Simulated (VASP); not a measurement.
Input of a VASP 6.6.1 run:

File INCAR:

```
SYSTEM = Nb
PREC     = Accurate       ! precision mode
ENCUT    = 500            ! plane-wave cutoff, eV
EDIFF    = 1E-6           ! SCF threshold, eV
ISMEAR   = 0              ! smearing method
SIGMA    = 0.05           ! smearing width, eV
LREAL    = .FALSE.        ! projectors in reciprocal space
LASPH    = .TRUE.         ! aspherical terms in the spheres
NELM     = 120            ! most SCF steps
ALGO     = Normal         ! electronic algorithm
ISIF     = 2              ! what is computed and relaxed
LWAVE    = .FALSE.        ! write WAVECAR
LCHARG   = .FALSE.        ! write CHGCAR
NBANDS   = 12             ! bands
GGA_COMPAT= .FALSE.
```

KPOINTS

```
regular mesh
0
G
  18 18 18
  0 0 0
```

File POSCAR:

```
Nb
1.0
   -1.6237238895      1.6237238895      1.6237238895
    1.6237238895     -1.6237238895      1.6237238895
    1.6237238895      1.6237238895     -1.6237238895
Nb
1
Direct
    0.0000000000      0.0000000000      0.0000000000
```

Potentials or basis: VASP PAW LDA potentials, release 64 (Nb_sv).

Run with:

```sh
$ cat potpaw_LDA.64/Nb_sv/POTCAR > POTCAR
$ mpirun -np 1 vasp_std > vasp.out
```

What does it give for the band gap on the k mesh?

Zero (an odd number of electrons rules out a gap without spin polarisation).

Predict the pressure.

-0.2 GPa.

Time and hardware: the LDA single point behind this took 30 s of wall time on one MPI rank of Intel Xeon 8481C. The host was shared, so the time is rough.
